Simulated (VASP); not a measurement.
Write the native input for VASP 6.6.1 that does the following.

| Quantity | Value |
| --- | --- |
| Task | single point |
| Functional | PBE |
| Potentials or basis | VASP PAW PBE potentials, release 64 (Si, S, Se) |
| Cutoff | 520 eV |
| k mesh | 12 × 12 × 1 |
| Occupations | fermi-dirac, width 0.02 eV |
| Spin | no spin polarisation |
| Dipole correction | yes |
| Further INCAR settings | ALGO = Normal; EDIFF = 1e-06; NBANDS = 15 |

The structure of SiSeS lies in POSCAR:

```
SiSeS
1.0
    3.3923941875      0.0000000000      0.0000000000
   -1.6961970938      2.9378995460      0.0000000000
    0.0000000000      0.0000000000     29.1716634352
Si S Se
1 1 1
Direct
    0.0000000000      0.0000000000      0.3102007697
    0.3333333333      0.6666666667      0.3544683643
    0.6666666667      0.3333333333      0.2608865874
```

These files were run (other wordings do the same):

INCAR

```
PREC     = Accurate       # precision mode
ENCUT    = 520            # plane-wave cutoff, eV
EDIFF    = 1E-6           # SCF threshold, eV
ISMEAR   = -1             # smearing method
SIGMA    = 0.02           # smearing width, eV
LREAL    = False          # projectors in reciprocal space
LASPH    = True           # aspherical terms in the spheres
NELM     = 80             # most SCF steps
ALGO     = Normal         # electronic algorithm
ISIF     = 2              # what is computed and relaxed
LWAVE    = False          # write WAVECAR
LCHARG   = False          # write CHGCAR
LDIPOL   = True         
IDIPOL   = 3            
DIPOL    = 0.5 0.5 0.309
GGA      = PE             # functional
NBANDS   = 15             # bands
```

KPOINTS

```
regular mesh
0
Gamma
  12 12 1
```

Potentials or basis: VASP PAW PBE potentials, release 64 (Si, S, Se).

Run with:

```console
$ cat potpaw_PBE.64/Si/POTCAR potpaw_PBE.64/S/POTCAR potpaw_PBE.64/Se/POTCAR > POTCAR
$ mpirun -np 1 vasp_std > vasp.out
```

It gave:

```yaml
Largest_force: 0.312 eV/Å
Band_gap_on_the_k_mesh: 0.73 eV (least direct gap 1.45 eV)
```

Wall time 72 s on 1 thread of Intel(R) Xeon(R) 6975P-C (Granite Rapids) (shared host), peak memory 0.45 GiB.
